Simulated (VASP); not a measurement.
# Ta4Al (Im-3m) in VASP: notebook

Ta4Al is run at these levels: PBE; tasks: single point, relaxation of cell and atoms.

Everything below comes from runs of VASP 6.6.1. Logs are shortened: lines on timing, memory, paths and dates and some standing lists are left out, and cuts for length are marked.

**1. The cell of the first run**

It takes space group Im-3m (No. 229, cubic). The conventional cell has a = 5.942 Å, b = 5.942 Å, c = 5.942 Å, α = 90.00°, β = 90.00°, γ = 90.00°. Within 3.4 Å of Ta (site symmetry -3m) lie 2 Al at 2.57 Å and 6 Ta at 2.97 Å. Within 3.4 Å of Al (site symmetry m-3m) lie 8 Ta at 2.57 Å.

The cell was generated, and may not be a known phase.

**2. Single point, PBE**

File INCAR:

```
PREC     = Accurate       # precision mode
ENCUT    = 500            # plane-wave cutoff, eV
EDIFF    = 1E-6           # SCF threshold, eV
ISMEAR   = 0              # smearing method
SIGMA    = 0.2            # smearing width, eV
LREAL    = False          # projectors in reciprocal space
LASPH    = True           # aspherical terms in the spheres
NELM     = 120            # most SCF steps
ALGO     = Normal         # electronic algorithm
ISIF     = 2              # what is computed and relaxed
LWAVE    = False          # write WAVECAR
LCHARG   = False          # write CHGCAR
GGA      = PE             # functional
NBANDS   = 32             # bands
GGA_COMPAT= False
```

File KPOINTS:

```
Automatic mesh
0
Gamma
  4 4 4
```

File POSCAR:

```
Ta4Al
1.0
   -2.9710651635      2.9710651635      2.9710651635
    2.9710651635     -2.9710651635      2.9710651635
    2.9710651635      2.9710651635     -2.9710651635
Ta Al
4 1
Direct
    0.0000000000      0.0000000000      0.5000000000
    0.0000000000      0.5000000000      0.0000000000
    0.5000000000      0.0000000000      0.0000000000
    0.5000000000      0.5000000000      0.5000000000
    0.0000000000      0.0000000000      0.0000000000
```

Potentials or basis: VASP PAW PBE potentials, release 64 (Ta_pv, Al).

The run is started by

```console
$ cat potpaw_PBE.64/Ta_pv/POTCAR potpaw_PBE.64/Al/POTCAR > POTCAR
$ mpirun -np 1 vasp_std > vasp.out
```

OUTCAR:

```text
PREC = Accurate
   ENCUT = 500
   EDIFF = 1E-6
   ISMEAR = 0
   LREAL = False
   LASPH = True
   NELM = 120
   ISIF = 2
   GGA = PE

 ion  position               nearest neighbor table
   1  0.000  0.000  0.500-   5 2.57   5 2.57   4 2.97   2 2.97   3 2.97   2 2.97   3 2.97   4 2.97

   2  0.000  0.500  0.000-   5 2.57   5 2.57   4 2.97   1 2.97   3 2.97   1 2.97   4 2.97   3 2.97

   3  0.500  0.000  0.000-   5 2.57   5 2.57   4 2.97   1 2.97   4 2.97   2 2.97   1 2.97   2 2.97

   4  0.500  0.500  0.500-   5 2.57   5 2.57   3 2.97   1 2.97   3 2.97   2 2.97   1 2.97   2 2.97

   5  0.000  0.000  0.000-   1 2.57   2 2.57   3 2.57   4 2.57   1 2.57   2 2.57   3 2.57   4 2.57

  LATTYP: Found a body centered cubic cell.
 ALAT       =     5.9421303270

  Lattice vectors:

 A1 = (  -2.9710651635,   2.9710651635,   2.9710651635)
 A2 = (   2.9710651635,  -2.9710651635,   2.9710651635)
 A3 = (   2.9710651635,   2.9710651635,  -2.9710651635)

Analysis of symmetry for initial positions (statically):
=====================================================================
 Subroutine PRICEL returns:
 Original cell was already a primitive cell.

 Routine SETGRP: Setting up the symmetry group for a
 body centered cubic supercell.

 Subroutine GETGRP returns: Found 48 space group operations
 (whereof 48 operations were pure point group operations)
 out of a pool of 48 trial point group operations.

The static configuration has the point symmetry O_h .

Analysis of symmetry for dynamics (positions and initial velocities):
=====================================================================
 Subroutine PRICEL returns:
 Original cell was already a primitive cell.

 Routine SETGRP: Setting up the symmetry group for a
 body centered cubic supercell.

 Subroutine GETGRP returns: Found 48 space group operations
 (whereof 48 operations were pure point group operations)
 out of a pool of 48 trial point group operations.

The dynamic configuration has the point symmetry O_h .

 Subroutine INISYM returns: Found 48 space group operations
 (whereof 48 operations are pure point group operations),
 and found     1 'primitive' translations

----------------------------------------------------------------------------------------

                                     Primitive cell

  volume of cell :     104.9051

  direct lattice vectors                    reciprocal lattice vectors
    -2.971065164  2.971065164  2.971065164     0.000000000  0.168289813  0.168289813
     2.971065164 -2.971065164  2.971065164     0.168289813  0.000000000  0.168289813
     2.971065164  2.971065164 -2.971065164     0.168289813  0.168289813  0.000000000

  length of vectors
     5.146035816  5.146035816  5.146035816     0.237997736  0.237997736  0.237997736

  position of ions in fractional coordinates (direct lattice)
     0.000000000  0.000000000  0.500000000
     0.000000000  0.500000000  0.000000000
     0.500000000  0.000000000  0.000000000
     0.500000000  0.500000000  0.500000000
     0.000000000  0.000000000  0.000000000

  ion indices of the primitive-cell ions
   primitive index   ion index
                 1           1
                 2           2
                 3           3
                 4           4
                 5           5

----------------------------------------------------------------------------------------

 KPOINTS: Automatic mesh

Automatic generation of k-mesh.
 Grid dimensions read from file:
 generate k-points for:    4    4    4

 Generating k-lattice:

  Cartesian coordinates                     Fractional coordinates (reciprocal lattice)
     0.000000000  0.042072453  0.042072453     0.250000000  0.000000000  0.000000000
     0.042072453  0.000000000  0.042072453     0.000000000  0.250000000  0.000000000
     0.042072453  0.042072453  0.000000000     0.000000000  0.000000000  0.250000000

  Length of vectors
     0.059499434  0.059499434  0.059499434

  Shift w.r.t. Gamma in fractional coordinates (k-lattice)
     0.000000000  0.000000000  0.000000000

 Subroutine IBZKPT returns following result:
 ===========================================

 Found      8 irreducible k-points:

 Following reciprocal coordinates:
            Coordinates               Weight
  0.000000  0.000000  0.000000      1.000000
  0.250000  0.000000  0.000000     12.000000
  0.500000  0.000000  0.000000      6.000000
  0.250000  0.250000  0.000000     24.000000
  0.250000  0.250000  0.250000      2.000000
 -0.250000  0.250000  0.250000      6.000000
  0.500000  0.500000  0.250000     12.000000
  0.500000  0.500000  0.500000      1.000000
   k-points           NKPTS =      8   k-points in BZ     NKDIM =      8   number of bands    NBANDS=     32
   number of dos      NEDOS =    301   number of ions     NIONS =      5
   total plane-waves  NPLWV =  64000
   dimension x,y,z NGX =    40 NGY =   40 NGZ =   40
   dimension x,y,z NGXF=    80 NGYF=   80 NGZF=   80
   ions per type =               4   1
   NGX,Y,Z   is equivalent  to a cutoff of  12.92, 12.92, 12.92 a.u.
   NGXF,Y,Z  is equivalent  to a cutoff of  25.84, 25.84, 25.84 a.u.
 SYSTEM =  unknown system
   PREC   = accura    normal or accurate (medium, high low for compatibility)
   ISTART =      0    job   : 0-new  1-cont  2-samecut
   ICHARG =      2    charge: 1-file 2-atom 10-const
   ISPIN  =      1    spin polarized calculation?
   LNONCOLLINEAR =      F non collinear calculations
   LSORBIT =      F    spin-orbit coupling
   LASPH  =      T    aspherical Exc in radial PAW
   ENCUT  =  500.0 eV  36.75 Ry    6.06 a.u.   9.38  9.38  9.38*2*pi/ulx,y,z
   NELM   =    120;   NELMIN=  2; NELMDL= -5     # of ELM steps
   EDIFF  = 0.1E-05   stopping-criterion for ELM
   LREAL  =      F    real-space projection
   EDIFFG = 0.1E-04   stopping-criterion for IOM
   NSW    =      0    number of steps for IOM
   IBRION =     -1    ionic relax: 0-MD 1-quasi-New 2-CG
   NFREE  =      0    steps in history (QN), initial steepest desc. (CG)
   ISIF   =      2    stress and relaxation
   ISYM   =      2    0-nonsym 1-usesym 2-fastsym
   POTIM  = 0.5000    time-step for ionic-motion
   TEBEG  =    0.0;   TEEND  =   0.0 temperature during run
   PSTRESS=    0.0 pullay stress
   NELECT =      47.0000    total number of electrons
   NUPDOWN=      -1.0000    fix difference up-down
   EMIN   =  10.00;   EMAX   =-10.00  energy-range for DOS
   EFERMI =   0.00;   METHOD = LEGACY
   ISMEAR =     0;   SIGMA  =   0.20  broadening in eV -4-tet -1-fermi 0-gaus
   EFERMI_NEDOS =   21; number of points for ismear=-14 and -15
   IALGO  =     38    algorithm
   IMIX   =      4    mixing-type and parameters
     AMIX     =   0.40;   BMIX     =  1.00
     AMIX_MAG =   1.60;   BMIX_MAG =  1.00
  volume/ion in A,a.u.               =      20.98       141.59
  Fermi-wavevector in a.u.,A,eV,Ry     =   1.252685  2.367232 21.350537  1.569220
  Thomas-Fermi vector in A             =   2.386574
   LORBIT       =      0    0 simple, 1 ext, 2 COOP (PROOUT), +10 PAW based schemes
   GGA     = PE    functional components
   LHFCALC =     F    Hartree Fock is set to
   AEXX    =    0.0000 exact exchange contribution
   IVDW    =     0    specifies the selected vdW correction
   LEPSILON=     F    determine dielectric tensor
   LRPA    =     F    only Hartree local field effects (RPA)
 non-spin polarized calculation
 Gauss-broadening in eV      SIGMA  =   0.20
  energy-cutoff  :      500.00
  volume of cell :      104.91
 maximum number of plane-waves:      2718
 NGX is ok and might be reduce to    40

 number of electron      47.0000005 magnetization

 Free energy of the ion-electron system (eV)
  ---------------------------------------------------
  ext. energy  EPLUGINS =         0.00000000
  ---------------------------------------------------
  free energy    TOTEN  =       -45.60935416 eV

  energy without entropy =      -45.49447660  energy(sigma->0) =      -45.55191538

 E-fermi :   4.6163     XC(G=0): -11.2225

 val. band max:        4.5927429215   @ k =   0.2500   0.0000   0.0000
 cond. band min:       4.6355181247   @ k =   0.2500   0.2500   0.2500
 fundamental gap:      0.0427752032
 Fermi energy:         4.6162663594

 k-point     1 :       0.0000    0.0000    0.0000
  band No.  band energies     occupation
      1     -30.1153      2.00000
      2     -30.1153      2.00000
      3     -30.1153      2.00000
      4     -30.0405      2.00000
      5     -30.0405      2.00000
      6     -30.0405      2.00000
[... 24 lines left out ...]
     31       8.2511      0.00000
     32       8.2511      0.00000

 k-point     2 :       0.2500    0.0000    0.0000
  band No.  band energies     occupation
      1     -30.0976      2.00000
      2     -30.0948      2.00000
      3     -30.0268      2.00000
      4     -29.9978      2.00000
      5     -29.9922      2.00000
      6     -29.9561      2.00000
[... 24 lines left out ...]
     31       7.4432      0.00000
     32       7.6186      0.00000

 k-point     3 :       0.5000    0.0000    0.0000
  band No.  band energies     occupation
      1     -30.0905      2.00000
      2     -30.0872      2.00000
      3     -29.8689      2.00000
      4     -29.8528      2.00000
      5     -29.8189      2.00000
      6     -29.8147      2.00000
[... 24 lines left out ...]
     31       6.9854      0.00000
     32       7.4773      0.00000

 k-point     4 :       0.2500    0.2500    0.0000
  band No.  band energies     occupation
      1     -30.0712      2.00000
      2     -29.9893      2.00000
      3     -29.9890      2.00000
      4     -29.9825      2.00000
      5     -29.8426      2.00000
      6     -29.8066      2.00000
[... 24 lines left out ...]
     31       6.9491      0.00000
     32       7.1989      0.00000

 k-point     5 :       0.2500    0.2500    0.2500
  band No.  band energies     occupation
      1     -29.8869      2.00000
      2     -29.8646      2.00000
      3     -29.8646      2.00000
      4     -29.8646      2.00000
      5     -29.7892      2.00000
      6     -29.7892      2.00000
[... 24 lines left out ...]
     31       6.2421      0.00000
     32       6.2887      0.00000

 k-point     6 :      -0.2500    0.2500    0.2500
  band No.  band energies     occupation
      1     -30.1604      2.00000
      2     -30.0749      2.00000
      3     -30.0495      2.00000
      4     -30.0495      2.00000
      5     -29.8622      2.00000
      6     -29.8064      2.00000
[... 24 lines left out ...]
     31       7.2627      0.00000
     32       7.4246      0.00000

 k-point     7 :       0.5000    0.5000    0.2500
  band No.  band energies     occupation
      1     -30.1699      2.00000
      2     -30.0559      2.00000
      3     -30.0339      2.00000
      4     -30.0212      2.00000
      5     -29.9515      2.00000
      6     -29.9458      2.00000
[... 24 lines left out ...]
     31       7.2288      0.00000
     32       7.8911      0.00000

 k-point     8 :       0.5000    0.5000    0.5000
  band No.  band energies     occupation
      1     -30.2318      2.00000
      2     -30.1089      2.00000
      3     -30.1089      2.00000
      4     -30.0131      2.00000
      5     -30.0131      2.00000
      6     -30.0131      2.00000
[... 24 lines left out ...]
     31       8.6658      0.00000
     32       9.2925      0.00000

------------------------ aborting loop because EDIFF is reached ----------------------------------------

  FORCE on cell =-STRESS in cart. coord.  units (eV):
  Direction    XX          YY          ZZ          XY          YZ          ZX
  --------------------------------------------------------------------------------------
  -------------------------------------------------------------------------------------
  Total       -0.3250732     -0.3250732     -0.3250732      0.0000000      0.0000000      0.0000000
  in kB       -4.9647248     -4.9647248     -4.9647248      0.0000000      0.0000000      0.0000000
  external PRESSURE =      -4.9647248 kB  Pullay stress =       0.0000000 kB

 VOLUME and BASIS-vectors are now :
 -----------------------------------------------------------------------------
  energy-cutoff  :      500.00
  volume of cell :      104.91
      direct lattice vectors                 reciprocal lattice vectors
    -2.971065164  2.971065164  2.971065164     0.000000000  0.168289813  0.168289813
     2.971065164 -2.971065164  2.971065164     0.168289813  0.000000000  0.168289813
     2.971065164  2.971065164 -2.971065164     0.168289813  0.168289813  0.000000000

 POSITION                                       TOTAL-FORCE (eV/Angst)
 -----------------------------------------------------------------------------------
      1.48553      1.48553     -1.48553        -0.000000      0.000000      0.000000
      1.48553     -1.48553      1.48553        -0.000000     -0.000000     -0.000000
     -1.48553      1.48553      1.48553         0.000000      0.000000      0.000000
      1.48553      1.48553      1.48553        -0.000000      0.000000     -0.000000
      0.00000      0.00000      0.00000        -0.000000      0.000000      0.000000
 -----------------------------------------------------------------------------------
    total drift:                                0.000000     -0.000000      0.000000

  FREE ENERGIE OF THE ION-ELECTRON SYSTEM (eV)
  ---------------------------------------------------
  free  energy   TOTEN  =       -45.6093541623 eV

  energy  without entropy=      -45.4944765973  energy(sigma->0) =      -45.55191538
```

It took 44 s on 1 thread of Intel Xeon 8481C, shared host; peak memory 0.24 GiB.

Results:

| Item | Value |
| --- | --- |
| Free energy | -45.6094 eV |
| Pressure | -0.5 GPa |
| Band gap on the k mesh | zero (an odd number of electrons rules out a gap without spin polarisation) |

Caveat: the k points lie up to 0.37 Å⁻¹ apart, too coarse for converged energies and pressures of a metal; spin-orbit coupling is left out, which moves the levels of the heavy elements.

[end of part 1 of 2]

The gap in the log of VASP goes by the Fermi energy; the results here count the filled bands.